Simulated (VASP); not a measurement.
# Pt in VASP: further runs

Pt is run at these levels: PBE+D3(BJ); tasks: relaxation of the atoms.

Program: VASP 6.6.1. These are calculated values, not measurements. Logs are shortened: lines on timing, memory, paths and dates and some standing lists are left out, and cuts for length are marked.

**1. The cell of the first run**

The cell holds a slab with vacuum, 12 atoms: a = 5.556 Å, b = 5.556 Å, c = 20.536 Å, α = 90.00°, β = 90.00°, γ = 120.00°.

**2. Relaxation of the atoms, PBE+D3(BJ)**

File INCAR:

```
SYSTEM = Pt
  PREC = Accurate
  ENCUT = 520
  EDIFF = 1E-6
  ISMEAR = 0
  SIGMA = 0.1
  LREAL = .FALSE.
  LASPH = .TRUE.
  NELM = 60
  ALGO = Normal
  ISIF = 2
  LWAVE = .FALSE.
  LCHARG = .FALSE.
  LDIPOL = .TRUE.
  IDIPOL = 3
  DIPOL = 0.5 0.5 0.500
  GGA = PE
  IVDW = 12
  IBRION = 2
  NSW = 90
  EDIFFG = -0.03
```

File KPOINTS:

```
regular mesh
0
G
  4 4 1
  0 0 0
```

File POSCAR:

```
Pt
1.0
    5.5557316926      0.0000000000      0.0000000000
   -2.7778658463      4.8114047824      0.0000000000
    0.0000000000      0.0000000000     20.5362359316
Pt
12
Selective dynamics
Direct
    0.3333333333      0.1666666667      0.3895553220  F F F
    0.3333333333      0.6666666667      0.3895553220  F F F
    0.8333333333      0.1666666667      0.3895553220  F F F
    0.8333333333      0.6666666667      0.3895553220  F F F
    0.6666666667      0.3333333333      0.5000000000  T T T
    0.6666666667      0.8333333333      0.5000000000  T T T
    0.1666666667      0.3333333333      0.5000000000  T T T
    0.1666666667      0.8333333333      0.5000000000  T T T
    0.0000000000      0.5000000000      0.6104446780  T T T
    0.0000000000      0.0000000000      0.6104446780  T T T
    0.5000000000      0.5000000000      0.6104446780  T T T
    0.5000000000      0.0000000000      0.6104446780  T T T
```

Potentials or basis: VASP PAW PBE potentials, release 64 (Pt).

Launch:

```bash
$ cat potpaw_PBE.64/Pt/POTCAR > POTCAR
$ mpirun -np 1 vasp_std > vasp.out
```

OUTCAR:

```text
SYSTEM = Pt
   PREC = Accurate
   ENCUT = 520
   EDIFF = 1E-6
   ISMEAR = 0
   LREAL = .FALSE.
   LASPH = .TRUE.
   NELM = 60
   ISIF = 2
   GGA = PE
   IVDW = 12
   IBRION = 2
   NSW = 90
   EDIFFG = -0.03
 IVDW          = 12

 ion  position               nearest neighbor table
   1  0.333  0.167  0.390-   7 2.78   8 2.78   5 2.78   4 2.78   2 2.78   2 2.78   4 2.78   3 2.78
                             3 2.78
   2  0.333  0.667  0.390-   8 2.78   7 2.78   6 2.78   3 2.78   1 2.78   1 2.78   3 2.78   4 2.78
                             4 2.78
   3  0.833  0.167  0.390-   5 2.78   6 2.78   7 2.78   4 2.78   2 2.78   4 2.78   2 2.78   1 2.78
                             1 2.78
   4  0.833  0.667  0.390-   6 2.78   5 2.78   8 2.78   3 2.78   1 2.78   3 2.78   1 2.78   2 2.78
                             2 2.78
   5  0.667  0.333  0.500-   3 2.78  12 2.78   9 2.78   4 2.78  11 2.78   1 2.78   8 2.78   6 2.78
                             6 2.78   8 2.78   7 2.78   7 2.78
   6  0.667  0.833  0.500-   4 2.78  11 2.78  10 2.78   3 2.78  12 2.78   2 2.78   7 2.78   5 2.78
                             5 2.78   7 2.78   8 2.78   8 2.78
   7  0.167  0.333  0.500-   1 2.78  10 2.78  11 2.78   2 2.78   9 2.78   3 2.78   8 2.78   6 2.78
                             8 2.78   6 2.78   5 2.78   5 2.78
   8  0.167  0.833  0.500-   2 2.78   9 2.78  12 2.78   1 2.78  10 2.78   4 2.78   7 2.78   5 2.78
                             7 2.78   5 2.78   6 2.78   6 2.78
   9  0.000  0.500  0.610-   8 2.78   5 2.78   7 2.78  10 2.78  12 2.78  10 2.78  12 2.78  11 2.78
[... 14 lines left out ...]
 A1 = (   5.5557316926,   0.0000000000,   0.0000000000)
 A2 = (  -2.7778658463,   4.8114047824,   0.0000000000)
 A3 = (   0.0000000000,   0.0000000000,  20.5362359316)

Analysis of symmetry for initial positions (statically):
=====================================================================
 Subroutine PRICEL returns following result:

  LATTYP: Found a hexagonal cell.
 ALAT       =     2.7778658463
 C/A-ratio  =     7.3928105488
[... 12 lines left out ...]
 Subroutine GETGRP returns: Found 12 space group operations
 (whereof  6 operations were pure point group operations)
 out of a pool of 24 trial point group operations.

The static configuration has the point symmetry C_3v.
 The point group associated with its full space group is D_3d.

Analysis of symmetry for dynamics (positions and initial velocities):
=====================================================================
 Subroutine PRICEL returns following result:

  LATTYP: Found a hexagonal cell.
 ALAT       =     2.7778658463
 C/A-ratio  =     7.3928105488
[... 12 lines left out ...]
 Subroutine GETGRP returns: Found 12 space group operations
 (whereof  6 operations were pure point group operations)
 out of a pool of 24 trial point group operations.

The dynamic configuration has the point symmetry C_3v.
 The point group associated with its full space group is D_3d.

Analysis of constrained symmetry for selective dynamics:
=====================================================================
 Subroutine PRICEL returns following result:

  LATTYP: Found a hexagonal cell.
 ALAT       =     2.7778658463
 C/A-ratio  =     7.3928105488
[... 12 lines left out ...]
 Subroutine GETGRP returns: Found  6 space group operations
 (whereof  6 operations were pure point group operations)
 out of a pool of 24 trial point group operations.

The constrained configuration has the point symmetry C_3v.

 Subroutine INISYM returns: Found  6 space group operations
 (whereof  6 operations are pure point group operations),
 and found     4 'primitive' translations

----------------------------------------------------------------------------------------

                                     Primitive cell

  volume of cell :     137.2379

  direct lattice vectors                    reciprocal lattice vectors
     2.777865846  0.000000000  0.000000000     0.359988587  0.207839507  0.000000000
    -1.388932923  2.405702391  0.000000000     0.000000000  0.415679015  0.000000000
     0.000000000  0.000000000 20.536235932     0.000000000  0.000000000  0.048694415

  length of vectors
     2.777865846  2.777865846 20.536235932     0.415679015  0.415679015  0.048694415

  position of ions in fractional coordinates (direct lattice)
     0.666666667  0.333333333  0.389555322
     0.333333333  0.666666667  0.500000000
     0.000000000  0.000000000  0.610444678

  ion indices of the primitive-cell ions
   primitive index   ion index
                 1           1
                 2           7
                 3          12

----------------------------------------------------------------------------------------

 KPOINTS: regular mesh

Automatic generation of k-mesh.
 Grid dimensions read from file:
 generate k-points for:    4    4    1

 Generating k-lattice:

  Cartesian coordinates                     Fractional coordinates (reciprocal lattice)
     0.044998573  0.025979938  0.000000000     0.250000000 -0.000000000  0.000000000
     0.000000000  0.051959877  0.000000000     0.000000000  0.250000000  0.000000000
     0.000000000  0.000000000  0.048694415     0.000000000  0.000000000  1.000000000

  Length of vectors
     0.051959877  0.051959877  0.048694415

  Shift w.r.t. Gamma in fractional coordinates (k-lattice)
     0.000000000  0.000000000  0.000000000

 Subroutine IBZKPT returns following result:
 ===========================================

 Found      4 irreducible k-points:

 Following reciprocal coordinates:
            Coordinates               Weight
  0.000000  0.000000  0.000000      1.000000
  0.250000  0.000000  0.000000      6.000000
  0.500000  0.000000  0.000000      3.000000
  0.250000  0.250000  0.000000      6.000000
   k-points           NKPTS =      4   k-points in BZ     NKDIM =      4   number of bands    NBANDS=     72
   number of dos      NEDOS =    301   number of ions     NIONS =     12
   total plane-waves  NPLWV = 282240
   dimension x,y,z NGX =    42 NGY =   42 NGZ =  160
   dimension x,y,z NGXF=    84 NGYF=   84 NGZF=  320
   ions per type =              12
   NGX,Y,Z   is equivalent  to a cutoff of  12.57, 12.57, 12.95 a.u.
   NGXF,Y,Z  is equivalent  to a cutoff of  25.14, 25.14, 25.90 a.u.
 SYSTEM =  Pt
   PREC   = accura    normal or accurate (medium, high low for compatibility)
   ISTART =      0    job   : 0-new  1-cont  2-samecut
   ICHARG =      2    charge: 1-file 2-atom 10-const
   ISPIN  =      1    spin polarized calculation?
   LNONCOLLINEAR =      F non collinear calculations
   LSORBIT =      F    spin-orbit coupling
   LASPH  =      T    aspherical Exc in radial PAW
   ENCUT  =  520.0 eV  38.22 Ry    6.18 a.u.  10.33 10.33 38.18*2*pi/ulx,y,z
   NELM   =     60;   NELMIN=  2; NELMDL= -5     # of ELM steps
   EDIFF  = 0.1E-05   stopping-criterion for ELM
   LREAL  =      F    real-space projection
   EDIFFG = -.3E-01   stopping-criterion for IOM
   NSW    =     90    number of steps for IOM
   IBRION =      2    ionic relax: 0-MD 1-quasi-New 2-CG
   NFREE  =      1    steps in history (QN), initial steepest desc. (CG)
   ISIF   =      2    stress and relaxation
   ISYM   =      2    0-nonsym 1-usesym 2-fastsym
   POTIM  = 0.5000    time-step for ionic-motion
   TEBEG  =    0.0;   TEEND  =   0.0 temperature during run
   PSTRESS=    0.0 pullay stress
   NELECT =     120.0000    total number of electrons
   NUPDOWN=      -1.0000    fix difference up-down
   EMIN   =  10.00;   EMAX   =-10.00  energy-range for DOS
   EFERMI =   0.00;   METHOD = LEGACY
   ISMEAR =     0;   SIGMA  =   0.10  broadening in eV -4-tet -1-fermi 0-gaus
   EFERMI_NEDOS =   21; number of points for ismear=-14 and -15
   IALGO  =     38    algorithm
   IMIX   =      4    mixing-type and parameters
     AMIX     =   0.40;   BMIX     =  1.00
     AMIX_MAG =   1.60;   BMIX_MAG =  1.00
  volume/ion in A,a.u.               =      45.75       308.71
  Fermi-wavevector in a.u.,A,eV,Ry     =   0.986182  1.863614 13.232424  0.972556
  Thomas-Fermi vector in A             =   2.117544
   LORBIT       =      0    0 simple, 1 ext, 2 COOP (PROOUT), +10 PAW based schemes
   GGA     = PE    functional components
   LHFCALC =     F    Hartree Fock is set to
   AEXX    =    0.0000 exact exchange contribution
   IVDW    =    12    specifies the selected vdW correction
   LEPSILON=     F    determine dielectric tensor
   LRPA    =     F    only Hartree local field effects (RPA)
 conjugate gradient relaxation of ions
 non-spin polarized calculation
 Gauss-broadening in eV      SIGMA  =   0.10
  energy-cutoff  :      520.00
  volume of cell :      548.95
 maximum number of plane-waves:     14812
 NGX is ok and might be reduce to    42

--------------------------------------- Ionic step        1  -------------------------------------------

 number of electron     120.0000011 magnetization

 Free energy of the ion-electron system (eV)
  ---------------------------------------------------
  ext. energy  EPLUGINS =         0.00000000
  ---------------------------------------------------
  free energy    TOTEN  =       -68.06674991 eV

  energy without entropy =      -67.95109600  energy(sigma->0) =      -68.00892295

------------------------ aborting loop because EDIFF is reached ----------------------------------------

 Edisp (eV)   -6.17651

 E8    (eV) :    -2.9612
[... 185 lines left out ...]
  FREE ENERGIE OF THE ION-ELECTRON SYSTEM (eV)
  ---------------------------------------------------
  free  energy   TOTEN  =       -74.2580339771 eV

  energy  without entropy=      -74.1397736877  energy(sigma->0) =      -74.19890383

 dipolmoment           0.000000      0.000000      0.000592 electrons x Angstroem

--------------------------------------- Ionic step        5  -------------------------------------------

 number of electron     120.0000008 magnetization

 dipolmoment           0.000000      0.000000     -0.000606 electrons x Angstroem

 Free energy of the ion-electron system (eV)
  ---------------------------------------------------
  ext. energy  EPLUGINS =         0.00000000
  ---------------------------------------------------
  free energy    TOTEN  =       -68.12595253 eV

  energy without entropy =      -68.00623394  energy(sigma->0) =      -68.06609323

 E-fermi :  -0.1519     XC(G=0):  -5.3487

 val. band max:       -0.1608471381   @ k =   0.0000   0.0000   0.0000
 cond. band min:      -0.1464741188   @ k =   0.2500   0.0000   0.0000
 fundamental gap:      0.0143730193
 Fermi energy:        -0.1519118633

 k-point     1 :       0.0000    0.0000    0.0000
  band No.  band energies     occupation
      1      -9.2292      2.00000
      2      -7.5326      2.00000
      3      -7.0167      2.00000
      4      -6.5730      2.00000
      5      -6.5730      2.00000
      6      -6.5730      2.00000
[... 289 lines left out ...]
     71       4.4390      0.00000
     72       4.5081      0.00000

------------------------ aborting loop because EDIFF is reached ----------------------------------------

 vacuum level on the upper side and lower side of the slab       (xc-potential included)        -0.009        -0.087

 Edisp (eV)   -6.13879

 E8    (eV) :    -2.9415

  FORCE on cell =-STRESS in cart. coord.  units (eV):
  Direction    XX          YY          ZZ          XY          YZ          ZX
  --------------------------------------------------------------------------------------
  -------------------------------------------------------------------------------------
  Total     -17.03680   -17.03680     0.17991    -0.00000    -0.00000     0.00000
  in kB     -49.72384   -49.72384     0.52510    -0.00000    -0.00000     0.00000
  external pressure =      -32.97 kB  Pullay stress =        0.00 kB
[... 27 lines left out ...]
  FREE ENERGIE OF THE ION-ELECTRON SYSTEM (eV)
  ---------------------------------------------------
  free  energy   TOTEN  =       -74.2647428295 eV

  energy  without entropy=      -74.1450242417  energy(sigma->0) =      -74.20488354

 reached required accuracy - stopping structural energy minimisation

 vacuum level on the upper side and lower side of the slab         5.511         5.431
```

Run time: 28 min. Hardware: 1 thread of Intel Xeon (Emerald Rapids), shared host; peak memory 0.68 GiB.

What came out:

| Item | Value |
| --- | --- |
| Free energy | -74.2647 eV |
| Energy gained by relaxing | 1.8 meV/atom |
| Ionic steps | 5 |
| Band gap on the k mesh | zero (bands 60 and 61 overlap by 0.65 eV) |
| Dispersion energy per atom | -0.512 eV |

Step by step:
```
step  energy change (eV)  largest force on free atoms (eV/Å)  pressure (GPa)
   1              0.0000                              0.1871           -2.62
   2             -0.0056                              0.1248           -2.74
   3             -0.0104                              0.1865           -2.97
   4             -0.0148                              0.1409           -3.05
   5             -0.0215                              0.0158           -3.30
```

Final structure:
```cif
data_structure
_symmetry_space_group_name_H-M 'P 1'
_symmetry_Int_Tables_number 1
_cell_length_a 5.5557
_cell_length_b 5.5557
_cell_length_c 20.5362
_cell_angle_alpha 90.000
_cell_angle_beta 90.000
_cell_angle_gamma 120.000
_cell_volume 548.95
loop_
_atom_site_label
_atom_site_type_symbol
_atom_site_fract_x
_atom_site_fract_y
_atom_site_fract_z
_atom_site_occupancy
Pt1 Pt 0.33333 0.16667 0.38956 1
Pt2 Pt 0.33333 0.66667 0.38956 1
Pt3 Pt 0.83333 0.16667 0.38956 1
Pt4 Pt 0.83333 0.66667 0.38956 1
Pt5 Pt 0.66667 0.33333 0.50124 1
Pt6 Pt 0.66667 0.83333 0.50124 1
Pt7 Pt 0.16667 0.33333 0.50124 1
Pt8 Pt 0.16667 0.83333 0.50124 1
Pt9 Pt 0.00000 0.50000 0.61300 1
Pt10 Pt 0.00000 0.00000 0.61300 1
Pt11 Pt 0.50000 0.50000 0.61300 1
Pt12 Pt 0.50000 0.00000 0.61300 1
```

Levels at points of the mesh, in eV from the Fermi level:
```csv
k point,band 57,band 58,band 59,band 60,band 61,band 62
"(0.00, 0.00, 0.00)",0.28,0.54,0.54,0.54,0.60,0.60
"(0.50, 0.00, 0.00)",-0.63,-0.63,-0.14,-0.14,0.02,0.02
```

Caveat: spin-orbit coupling is left out, which moves the levels of the heavy elements.

**3. Relaxation of the atoms, PBE+D3(BJ)**

File INCAR:

```
SYSTEM = Pt
ALGO     = Normal         ! electronic algorithm
DIPOL    = 0.5 0.5 0.500
EDIFF    = 1E-7           ! SCF threshold, eV
EDIFFG   = -0.03          ! ionic threshold
ENCUT    = 520            ! plane-wave cutoff, eV
GGA      = PE             ! functional
IBRION   = 2              ! ionic algorithm
IDIPOL   = 3            
ISIF     = 2              ! what is computed and relaxed
ISMEAR   = 0              ! smearing method
IVDW     = 12             ! dispersion correction
LASPH    = .TRUE.         ! aspherical terms in the spheres
LCHARG   = .FALSE.        ! write CHGCAR
LDIPOL   = .TRUE.       
LREAL    = Auto         
LUSENCCL = .FALSE.      
LWAVE    = .FALSE.        ! write WAVECAR
NELM     = 80             ! most SCF steps
NSW      = 90             ! ionic steps
PREC     = Accurate       ! precision mode
SIGMA    = 0.1            ! smearing width, eV
```

File KPOINTS:

```
k-points
0
G
  6 6 1
  0 0 0
```

File POSCAR:

```
Pt
1.0
    5.5557316927      0.0000000000      0.0000000000
   -2.7778658463      4.8114047825      0.0000000000
    0.0000000000      0.0000000000     23.8043538974
Pt
16
Selective dynamics
Direct
    0.3333333333      0.1666666667      0.3570775345  F F F
    0.3333333333      0.6666666667      0.3570775345  F F F
    0.8333333333      0.1666666667      0.3570775345  F F F
    0.8333333333      0.6666666667      0.3570775345  F F F
    0.6666666667      0.3333333333      0.4523591782  F F F
    0.6666666667      0.8333333333      0.4523591782  F F F
    0.1666666667      0.3333333333      0.4523591782  F F F
    0.1666666667      0.8333333333      0.4523591782  F F F
    0.0000000000      0.5000000000      0.5476408218  T T T
    0.0000000000      0.0000000000      0.5476408218  T T T
    0.5000000000      0.5000000000      0.5476408218  T T T
    0.5000000000      0.0000000000      0.5476408218  T T T
    0.3333333333      0.6666666667      0.6429224655  T T T
    0.3333333333      0.1666666667      0.6429224655  T T T
    0.8333333333      0.6666666667      0.6429224655  T T T
    0.8333333333      0.1666666667      0.6429224655  T T T
```

Potentials or basis: VASP PAW PBE potentials, release 64 (Pt).

Launch:

```bash
$ cat potpaw_PBE.64/Pt/POTCAR > POTCAR
$ mpirun -np 1 vasp_std > vasp.out
```

Run time: 3.7 min. Hardware: 1 × NVIDIA H100 80GB with 1 thread of Intel Xeon 8481C, shared host; peak memory 1.6 GiB.

The run converged. Its results:

| Quantity | Value |
| --- | --- |
| Free energy | -102.1922 eV |
| Energy gained by relaxing | 0.8 meV/atom |
| Ionic steps | 3 |
| Band gap on the k mesh | zero (bands 80 and 81 overlap by 0.84 eV) |
| Dispersion energy per atom | -0.576 eV |

Step by step:
| step | energy change (eV) | largest force on free atoms (eV/Å) | pressure (GPa) |
| --- | --- | --- | --- |
| 1 | 0.0000 | 0.2998 | -2.64 |
| 2 | -0.0129 | 0.0331 | -2.72 |
| 3 | -0.0130 | 0.0064 | -2.73 |

Final structure:
```
Pt
1.0
     5.55573    0.00000    0.00000
    -2.77787    4.81140    0.00000
     0.00000    0.00000   23.80435
Pt
16
Cartesian
  1.3889 0.8019 8.5000
  0.0000 3.2076 8.5000
  4.1668 0.8019 8.5000
  2.7779 3.2076 8.5000
  2.7779 1.6038 10.7681
  1.3889 4.0095 10.7681
  0.0000 1.6038 10.7681
  -1.3889 4.0095 10.7681
  -1.3889 2.4057 13.0201
  0.0000 0.0000 13.0201
  1.3889 2.4057 13.0201
  2.7779 0.0000 13.0201
  0.0000 3.2076 15.3141
  1.3889 0.8019 15.3141
  2.7779 3.2076 15.3141
  4.1668 0.8019 15.3141
```

Levels at points of the mesh, in eV from the Fermi level:
```
           k point  band 76  band 77  band 78  band 79  band 80  band 81  band 82  band 83
(0.00, 0.00, 0.00)     0.28     0.28     0.28     0.57     0.57     0.57     0.61     0.61
(0.50, 0.00, 0.00)    -0.52    -0.31    -0.31     0.07     0.07     0.07     0.07     0.30
```

Caveat: spin-orbit coupling is left out, which moves the levels of the heavy elements.

The gap in the log of VASP goes by the Fermi energy; the results here count the filled bands.